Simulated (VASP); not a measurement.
A run of VASP 6.6.1 is set up as follows.

Contents of INCAR:

```
PREC = Accurate ; ENCUT = 600
EDIFF = 1E-6 ; ISMEAR = 0
SIGMA = 0.2 ; LREAL = F
LASPH = T ; NELM = 120
ALGO = Normal ; ISIF = 2
LWAVE = F ; LCHARG = F
GGA = PE ; NBANDS = 32
GGA_COMPAT = F
```

The input KPOINTS:

```
regular mesh
0
Gamma
  4 4 4
```

File POSCAR:

```
Y3F2
1.0
    4.8628332418      0.0000000000      0.0000000000
    0.0000000000      4.8628332418      0.0000000000
    0.0000000000      0.0000000000      4.8628332418
Y F
3 2
Direct
    0.5000000000      0.0000000000      0.0000000000
    0.0000000000      0.5000000000      0.0000000000
    0.0000000000      0.0000000000      0.5000000000
    0.5000000000      0.5000000000      0.5000000000
    0.0000000000      0.0000000000      0.0000000000
```

Potentials or basis: VASP PAW PBE potentials, release 64 (Y_sv, F).

Run with:

```sh
$ cat potpaw_PBE.64/Y_sv/POTCAR potpaw_PBE.64/F/POTCAR > POTCAR
$ mpirun -np 1 vasp_std > vasp.out
```

(1) Predict the band gap on the k mesh.

(2) Predict the pressure.

Results:

(1) zero (an odd number of electrons rules out a gap without spin polarisation).

(2) 0.3 GPa.

The PBE single point behind this (5 atoms in its input) took 56 s on one MPI rank of Intel Xeon (Emerald Rapids). The host was shared, so the time is rough.
